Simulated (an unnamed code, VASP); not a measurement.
## TiNi in VASP and in the unnamed code

```
Ti Ni
1.0
     2.98807    0.00000    0.00000
     0.00000    2.98807    0.00000
     0.00000    0.00000    2.98807
Ti Ni
1 1
Direct
  0.50000 0.50000 0.50000
  0.00000 0.00000 0.00000
```

Alike in both runs: task relaxation of cell and atoms; functional PBEsol; k mesh 14 × 14 × 14; occupations gaussian, width 0.1 eV; collinear spin.

```csv
,VASP,unnamed code
version,VASP 6.6.1,unnamed code
potentials or method,"VASP PAW PBE potentials, release 64 (Ti_sv, Ni)","scalar-relativistic, plane waves, PAW"
plane-wave cutoff (eV),600,420
valence electrons in the cell,22,30
```

```csv
,VASP,unnamed code,unnamed code less VASP
"gap on the k mesh at the Fermi level, each at its own relaxed structure (eV)",none,none,-
net moment per atom (μB),0.00,0.00,0.000
relaxed volume (Å³/atom),13.10,13.11,+0.013
relaxed length of the cell vector where the two differ most in proportion (Å),2.970,2.971,+0.0010
```

VASP's potentials were made for PBE, not for PBEsol. A gap of «none» marks a metal or a gap that the smearing closes. VASP's potentials hold 22 valence electrons a cell and the unnamed code's 30, so a difference there can come from the potentials and not from the codes. The unnamed code's warnings: seeded moment not kept.

Cost of the runs:

- unnamed code: 66 s of wall time on 1 thread of an Intel Xeon at 2.5 GHz (Skylake/Cascade Lake), started by `dft run input.yaml --threads 1 --pin off --max-ram 2560MiB --backend cpu --events-out ev --progress --plain --runs-dir out`.

Each time is that of a single run on a host shared with other jobs, which can slow it. The unnamed code's time covers its whole relaxation, of 3 steps. The unnamed code was a development build. These times show the scale of the cost.
